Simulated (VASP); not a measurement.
The system is CClH3, in a box.

```xyz
5
Lattice="12.7671 0.0000 0.0000 0.0000 13.2671 0.0000 0.0000 0.0000 13.7671" Properties=species:S:1:pos:R:3 pbc="T T T"
C     6.3798    6.8257    6.8262
Cl    6.8637    5.3052    7.6375
H     7.1162    7.5962    7.0676
H     5.3906    7.1137    7.1926
H     6.3513    6.6484    5.7477
```

Base run:

```yaml
Program: VASP 6.6.1
Functional: HSE06
Dispersion: D3(BJ)
Potentials_or_basis: VASP PAW PBE potentials, release 64 (C, Cl, H)
Cutoff: 520 eV
k_mesh: 1 × 1 × 1
Occupations: gaussian, width 0.005 eV
Spin: no spin polarisation
```

Its results: gap between the frontier levels 7.55 eV; largest force 0.471 eV/Å.

Task: The run is repeated on the same cell with these changes: functional from HSE06 to r2SCAN; dispersion from D3(BJ) to none; cutoff from 520 eV to 580 eV. What comes out?

Result: Gap between the frontier levels 7.02 eV; largest force 0.225 eV/Å.

Several settings changed at once.

Caveats: the PAW data sets were made with another functional, which shifts forces and pressure a little.

Wall time of the runs with 5 atoms in the input: HSE06+D3(BJ) single point, 14 min on one MPI rank of Intel Xeon (Emerald Rapids); r2SCAN single point, 20 min on one MPI rank of Intel Xeon 8481C. Launch command: `mpirun -np 1 vasp_gam > vasp.out`. Each time covers all that its run computed. The hosts were shared, so the times are rough.
